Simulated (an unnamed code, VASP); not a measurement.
## BaTe: VASP beside the unnamed code

File INCAR:

```
ALGO     = Normal         # electronic algorithm
EDIFF    = 1E-8           # SCF threshold, eV
ENCUT    = 520            # plane-wave cutoff, eV
GGA      = PE             # functional
ISIF     = 2              # what is computed and relaxed
ISMEAR   = -1             # smearing method
LASPH    = True           # aspherical terms in the spheres
LCHARG   = False          # write CHGCAR
LEFG     = True         
LREAL    = False          # projectors in reciprocal space
LWAVE    = False          # write WAVECAR
NBANDS   = 15             # bands
NELM     = 100            # most SCF steps
PREC     = Accurate       # precision mode
SIGMA    = 0.05           # smearing width, eV
```

KPOINTS

```
k-points
0
Gamma
  14 14 14
```

POSCAR

```
BaTe
1.0
    0.0000000000      3.4100000000      3.4100000000
    3.4100000000      0.0000000000      3.4100000000
    3.4100000000      3.4100000000      0.0000000000
Ba Te
1 1
Direct
    0.0000000000      0.0000000000      0.0000000000
    0.5000000000      0.5000000000      0.5000000000
```

Input for the unnamed code:

```yaml
crystal:
  lattice:
    - [0.0, 3.41, 3.41]
    - [3.41, 0.0, 3.41]
    - [3.41, 3.41, 0.0]
  atoms:
    - { symbol: Ba, position: [0.0, 0.0, 0.0] }
    - { symbol: Te, position: [0.5, 0.5, 0.5] }
kpoints:
  mp_grid: { grid: [14, 14, 14] }
scf:
  occupations: { method: fermi_dirac, width: 0.05 }
hamiltonian:
  xc: pbe
  pseudopotentials: { kind: paw }
output:
  forces: true
  stress: true
  eigenvalues: true
  efg: { contact_densities: true }
```

Alike in both runs: task electric field gradients; functional PBE; k mesh 14 × 14 × 14; occupations fermi-dirac, width 0.05 eV; no spin polarisation.

|  | VASP | unnamed code |
| --- | --- | --- |
| version | VASP 6.6.1 | unnamed code |
| potentials or method | VASP PAW PBE potentials, release 64 (Ba_sv, Te) | PAW with the unnamed code's default frozen-core files, scalar-relativistic |
| plane-wave cutoff (eV) | 520 | 420 |
| valence electrons in the cell | 16 | 26 |

VASP gave:

```
pressure (GPa) : 4.2
```

Which values does the unnamed code return?

Pressure (GPa): 3.8.

VASP's potentials hold 16 valence electrons a cell and the unnamed code's 26, so a difference there can come from the potentials and not from the codes.

Spin-orbit coupling is off throughout.
